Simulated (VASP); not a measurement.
# In (Im-3m) in VASP: further runs, part 2 of 2

VASP 6.6.1.

### Step 3. Relaxation of cell and atoms, MS2 (25.35 Å³/atom)

The input, POSCAR:

```
In
1.0
   -1.8506118673      1.8506118673      1.8506118673
    1.8506118673     -1.8506118673      1.8506118673
    1.8506118673      1.8506118673     -1.8506118673
In
1
Direct
    0.0000000000      0.0000000000      0.0000000000
```

The input, INCAR.step1:

```
SYSTEM = In
METAGGA = MS2 ; ISMEAR = 0
SIGMA = 0.2 ; LWAVE = .FALSE.
LCHARG = .FALSE. ; NSW = 80
PREC = Accurate ; LASPH = .TRUE.
LREAL = .FALSE. ; ALGO = Normal
EDIFF = 1E-5 ; NELM = 120
GGA_COMPAT = .FALSE. ; IBRION = 2
ISIF = 3 ; EDIFFG = -0.01
NELMIN = 4 ; ENCUT = 620
LMIXTAU = .TRUE. ; KPAR = 2
POTIM = 0.5
```

The input, INCAR.step3:

```
SYSTEM = In
METAGGA = MS2 ; ISMEAR = 0
SIGMA = 0.2 ; LWAVE = .FALSE.
LCHARG = .FALSE. ; PREC = Accurate
LASPH = .TRUE. ; LREAL = .FALSE.
ALGO = Normal ; EDIFF = 1E-5
NELM = 120 ; GGA_COMPAT = .FALSE.
ISIF = 2 ; ENCUT = 620
LMIXTAU = .TRUE. ; KPAR = 2
```

The input, KPOINTS:

```
Automatic mesh
0
Gamma
  14 14 14
  0 0 0
```

Potentials or basis: VASP PAW PBE potentials, release 64 (In_d).

Run with:

```sh
cat potpaw_PBE.64/In_d/POTCAR > POTCAR
cp INCAR.step1 INCAR
cp POSCAR.step1 POSCAR
mpirun -np 2 vasp_std > vasp.out
cp CONTCAR POSCAR
mpirun -np 2 vasp_std > vasp.out
cp CONTCAR POSCAR
cp INCAR.step3 INCAR
mpirun -np 2 vasp_std > vasp.out
```

OUTCAR:

```text
SYSTEM = In
   METAGGA = MS2
   ISMEAR = 0
   PREC = Accurate
   LASPH = .TRUE.
   LREAL = .FALSE.
   EDIFF = 1E-5
   NELM = 120
   ISIF = 2
   ENCUT = 620

 ion  position               nearest neighbor table
   1  0.000  0.000  0.000-

  LATTYP: Found a body centered cubic cell.
 ALAT       =     3.7069558671

  Lattice vectors:

 A1 = (  -1.8534779336,   1.8534779336,   1.8534779336)
 A2 = (   1.8534779336,  -1.8534779336,   1.8534779336)
 A3 = (   1.8534779336,   1.8534779336,  -1.8534779336)

Analysis of symmetry for initial positions (statically):
=====================================================================
 Subroutine PRICEL returns:
 Original cell was already a primitive cell.

 Routine SETGRP: Setting up the symmetry group for a
 body centered cubic supercell.

 Subroutine GETGRP returns: Found 48 space group operations
 (whereof 48 operations were pure point group operations)
 out of a pool of 48 trial point group operations.

The static configuration has the point symmetry O_h .

Analysis of symmetry for dynamics (positions and initial velocities):
[... 169 lines left out ...]
 Fermi energy:         7.6838178599

 k-point     1 :       0.0000    0.0000    0.0000
  band No.  band energies     occupation
      1      -7.2245      2.00000
      2      -7.2245      2.00000
      3      -7.2245      2.00000
      4      -6.9200      2.00000
      5      -6.9200      2.00000
      6      -2.1053      2.00000
      7      19.3533      0.00000
      8      19.3533      0.00000
      9      19.3533      0.00000
     10      20.8235      0.00000
[... 287 lines left out ...]
 k-point    24 :       0.3571    0.2857   -0.0000
  band No.  band energies     occupation
      1      -7.2938      2.00000
      2      -7.0956      2.00000
      3      -7.0231      2.00000
      4      -6.9171      2.00000
      5      -6.8727      2.00000
      6       4.9836      2.00000
      7       6.0097      2.00000
      8       7.5220      1.74733
      9      13.9950      0.00000
     10      21.0406      0.00000

 [... further k-points ...]

------------------------ aborting loop because EDIFF is reached ----------------------------------------

  FORCE on cell =-STRESS in cart. coord.  units (eV):
  Direction    XX          YY          ZZ          XY          YZ          ZX
  --------------------------------------------------------------------------------------
  -------------------------------------------------------------------------------------
  Total       -0.0026783     -0.0026783     -0.0026783      0.0000000     -0.0000000      0.0000000
  in kB       -0.1684769     -0.1684769     -0.1684769      0.0000000     -0.0000000      0.0000000
  external PRESSURE =      -0.1684769 kB  Pullay stress =       0.0000000 kB

 VOLUME and BASIS-vectors are now :
 -----------------------------------------------------------------------------
  energy-cutoff  :      620.00
  volume of cell :       25.47
      direct lattice vectors                 reciprocal lattice vectors
    -1.853477934  1.853477934  1.853477934     0.000000000  0.269763125  0.269763125
     1.853477934 -1.853477934  1.853477934     0.269763125  0.000000000  0.269763125
     1.853477934  1.853477934 -1.853477934     0.269763125  0.269763125  0.000000000

 POSITION                                       TOTAL-FORCE (eV/Angst)
 -----------------------------------------------------------------------------------
      0.00000      0.00000      0.00000         0.000000     -0.000000      0.000000
 -----------------------------------------------------------------------------------
    total drift:                               -0.000000     -0.000000     -0.000000

  FREE ENERGIE OF THE ION-ELECTRON SYSTEM (eV)
  ---------------------------------------------------
  free  energy   TOTEN  =         0.6673399850 eV

  energy  without entropy=        0.6775254482  energy(sigma->0) =        0.67243272
```

Run time: 3 min. Hardware: 2 MPI ranks of Intel Xeon Platinum 8488C (Sapphire Rapids), shared host; peak memory 0.17 GiB.

Results:

```yaml
Free_energy: 0.6673 eV
Relaxed_volume: 25.47 Å³/atom
Relaxed_cell: a = 3.210 Å, b = 3.210 Å, c = 3.210 Å, α = 109.47°, β = 109.47°, γ = 109.47°
Space_group_after_relaxing_to_0.1_Å: Im-3m (No. 229)
Energy_gained_by_relaxing: 0.2 meV/atom
Ionic_steps: 3
Pressure_after_relaxing: 0.0 GPa
Band_gap_on_the_k_mesh: zero (an odd number of electrons rules out a gap without spin polarisation)
```

The path:
```csv
step,energy change (eV),largest force (eV/Å),pressure (GPa),volume (Å³)
1,0.0000,0.0000,0.20,25.35
2,-0.0001,0.0000,-0.01,25.47
3,-0.0002,0.0000,-0.02,25.47
```

Final structure:
```cif
data_structure
_symmetry_space_group_name_H-M 'P 1'
_symmetry_Int_Tables_number 1
_cell_length_a 3.2103
_cell_length_b 3.2103
_cell_length_c 3.2103
_cell_angle_alpha 109.471
_cell_angle_beta 109.471
_cell_angle_gamma 109.471
_cell_volume 25.47
loop_
_atom_site_label
_atom_site_type_symbol
_atom_site_fract_x
_atom_site_fract_y
_atom_site_fract_z
_atom_site_occupancy
In1 In 0.00000 0.00000 0.00000 1
```

Levels at points of the mesh, in eV from the Fermi level:
```csv
k point,band 3,band 4,band 5,band 6,band 7,band 8,band 9,band 10
"(0.00, 0.00, 0.00)",-14.91,-14.60,-14.60,-9.79,11.67,11.67,11.67,13.14
"(0.50, 0.00, 0.00)",-14.62,-14.61,-14.42,-3.84,-3.39,6.16,7.52,10.26
"(0.50, 0.50, 0.50)",-14.47,-14.47,-14.47,1.26,1.26,1.26,1.56,5.27
```

Caveat: the PAW data sets were made with another functional, which shifts forces and pressure a little; spin-orbit coupling is left out, which moves the levels of the heavy elements.

### Step 4. Relaxation of cell and atoms, PBEsol-based global hybrid with 25 % exact exchange

This run uses another cell than the first one, of 26.69 Å³/atom.

The input, POSCAR:

```
In
1.0
   -1.8825252400      1.8825252400      1.8825252400
    1.8825252400     -1.8825252400      1.8825252400
    1.8825252400      1.8825252400     -1.8825252400
In
1
Direct
    0.0000000000      0.0000000000      0.0000000000
```

The input, INCAR.step1:

```
  ALGO = Normal
  EDIFF = 1E-5
  ENCUT = 600
  GGA = PE
  ISMEAR = -1
  LASPH = True
  LCHARG = False
  LREAL = False
  LWAVE = True
  NBANDS = 12
  NELM = 100
  PREC = Accurate
  SIGMA = 0.05
```

The input, INCAR.step2:

```
  AEXX = 0.25
  ALGO = Normal
  EDIFF = 1E-6
  EDIFFG = -0.01
  ENCUT = 600
  GGA = PS
  IBRION = 2
  ISIF = 3
  ISMEAR = -1
  ISTART = 1
  LASPH = True
  LCHARG = False
  LHFCALC = True
  LREAL = False
  LWAVE = False
  NELM = 100
  NSW = 60
  PREC = Accurate
  PRECFOCK = Normal
  SIGMA = 0.05
```

The input, KPOINTS:

```
k-points
0
Gamma
  5 5 5
```

Run with:

```sh
cat potpaw_PBE.64/In_d/POTCAR > POTCAR
cp INCAR.step1 INCAR
mpirun -np 1 vasp_std > vasp.out
cp INCAR.step2 INCAR
mpirun -np 1 vasp_std > vasp.out
```

Wall time 14 min (1 thread of Intel Xeon Platinum 8259CL at 2.50GHz (Skylake/Cascade Lake), shared host); peak memory 0.18 GiB.

It converged, with:

| Item | Value |
| --- | --- |
| Free energy | -3.4616 eV |
| Relaxed volume | 25.53 Å³/atom |
| Relaxed cell | a = 3.213 Å, b = 3.213 Å, c = 3.213 Å, α = 109.47°, β = 109.47°, γ = 109.47° |
| Space group after relaxing (to 0.1 Å) | Im-3m (No. 229) |
| Energy gained by relaxing | 7.5 meV/atom |
| Ionic steps | 3 |
| Pressure after relaxing | 0.1 GPa |
| Band gap on the k mesh | zero (an odd number of electrons rules out a gap without spin polarisation) |

Step by step:
```tsv
step	energy change (eV)	largest force (eV/Å)	pressure (GPa)	volume (Å³)
1	0.0000	0.0000	-2.09	26.69
2	-0.0073	0.0000	0.28	25.37
3	-0.0075	0.0000	0.06	25.53
```

Final structure:
```
In
1.0
    -1.85484    1.85484    1.85484
     1.85484   -1.85484    1.85484
     1.85484    1.85484   -1.85484
In
1
Direct
  0.00000 0.00000 0.00000
```

Levels at points of the mesh, in eV from the Fermi level:
```csv
k point,band 2,band 3,band 4,band 5,band 6,band 7,band 8,band 9,band 10
"(0.00, 0.00, 0.00)",-17.25,-17.25,-16.94,-16.94,-11.57,12.69,12.69,12.69,14.17
```

Caveat: the k points lie up to 0.48 Å⁻¹ apart in the final cell, too coarse for converged energies and pressures of a metal; the PAW data sets were made with another functional, which shifts forces and pressure a little; spin-orbit coupling is left out, which moves the levels of the heavy elements.

### Step 5. Relaxation of cell and atoms, B3LYP

This run uses another cell than the first one, of 26.69 Å³/atom.

POSCAR is that of step 4.

The input, INCAR.step1:

```
SYSTEM = In
PREC = Accurate
ENCUT = 600
EDIFF = 1E-5
ISMEAR = -1
SIGMA = 0.05
LREAL = .FALSE.
LASPH = .TRUE.
NELM = 60
ALGO = Normal
LWAVE = .TRUE.
LCHARG = .FALSE.
GGA = PE
NBANDS = 12
```

The input, INCAR.step2:

```
SYSTEM = In
PREC = Accurate
ENCUT = 600
EDIFF = 1E-7
ISMEAR = -1
SIGMA = 0.05
LREAL = .FALSE.
LASPH = .TRUE.
NELM = 60
ALGO = Normal
ISIF = 3
LWAVE = .FALSE.
LCHARG = .FALSE.
GGA = B3
LHFCALC = .TRUE.
AEXX = 0.2
AGGAX = 0.72
AGGAC = 0.81
ALDAC = 0.19
PRECFOCK = Normal
IBRION = 2
NSW = 60
EDIFFG = -0.01
ISTART = 1
```

The input, KPOINTS:

```
regular mesh
0
G
  5 5 5
  0 0 0
```

Run with:

```sh
cat potpaw_PBE.64/In_d/POTCAR > POTCAR
cp INCAR.step1 INCAR
mpirun -np 1 vasp_std > vasp.out
cp INCAR.step2 INCAR
mpirun -np 1 vasp_std > vasp.out
```

Run time: 16 min. Hardware: 1 thread of Intel Xeon Platinum 8259CL at 2.50GHz (Skylake/Cascade Lake), shared host; peak memory 0.17 GiB.

It converged, with:

| Quantity | Value |
| --- | --- |
| Free energy | -2.3797 eV |
| Relaxed volume | 29.12 Å³/atom |
| Relaxed cell | a = 3.357 Å, b = 3.357 Å, c = 3.357 Å, α = 109.47°, β = 109.47°, γ = 109.47° |
| Space group after relaxing (to 0.1 Å) | Im-3m (No. 229) |
| Energy gained by relaxing | 23.6 meV/atom |
| Ionic steps | 3 |
| Pressure after relaxing | 0.0 GPa |
| Band gap on the k mesh | zero (an odd number of electrons rules out a gap without spin polarisation) |

Step by step:
| step | energy change (eV) | largest force (eV/Å) | pressure (GPa) | volume (Å³) |
| --- | --- | --- | --- | --- |
| 1 | 0.0000 | 0.0000 | 3.44 | 26.69 |
| 2 | -0.0235 | 0.0000 | 0.16 | 28.96 |
| 3 | -0.0236 | 0.0000 | -0.02 | 29.12 |

Final structure:
```xyz
1
Lattice="-1.9381 1.9381 1.9381 1.9381 -1.9381 1.9381 1.9381 1.9381 -1.9381" Properties=species:S:1:pos:R:3 pbc="T T T"
In    0.0000    0.0000    0.0000
```

Levels at points of the mesh, in eV from the Fermi level:
```csv
k point,band 4,band 5,band 6,band 7,band 8,band 9
"(0.00, 0.00, 0.00)",-16.47,-16.47,-10.19,10.76,10.76,10.76
```

Caveat: the k points lie up to 0.46 Å⁻¹ apart in the final cell, too coarse for converged energies and pressures of a metal; the PAW data sets were made with another functional, which shifts forces and pressure a little; spin-orbit coupling is left out, which moves the levels of the heavy elements.

### Step 6. Summary

| level | cell | k mesh | cutoff (eV) | smearing | tolerance level | purpose | passes | dipole correction | grid for exact exchange (PRECFOCK) | gap on the mesh (eV) | pressure (GPa) | relaxed volume (Å³/atom) |
| --- | --- | --- | --- | --- | --- | --- | --- | --- | --- | --- | --- | --- |
| MS2 | relaxed from a = 3.205 Å, angles 109.5°, 1 atom | 14 × 14 × 14 | 620 | gaussian 0.04 eV | standard | cell | 3 | - | - | none | 0.0 | 25.42 |
| MS2 | relaxed from a = 3.205 Å, angles 109.5°, 1 atom | 14 × 14 × 14 | 620 | gaussian 0.2 eV | standard | cell | 2 | - | - | none | 0.0 | 25.47 |
| PBEsol-based global hybrid with 25 % exact exchange | relaxed from a = 3.261 Å, angles 109.5°, 1 atom | 5 × 5 × 5 | 600 | fermi-dirac 0.05 eV | - | - | - | no | Normal | none | 0.1 | 25.53 |
| B3LYP | relaxed from a = 3.261 Å, angles 109.5°, 1 atom | 5 × 5 × 5 | 600 | fermi-dirac 0.05 eV | - | - | - | no | Normal | none | 0.0 | 29.12 |

Alike in all rows: task relaxation of cell and atoms; potentials or basis VASP PAW PBE potentials, release 64 (In_d); no spin polarisation.

Caveats: some runs use coarse meshes; the PAW data sets were made with another functional, which shifts forces and pressure a little; spin-orbit coupling is left out, which moves the levels of the heavy elements.

Total energies depend on the potentials used, so only differences within one code and one set of settings carry meaning.
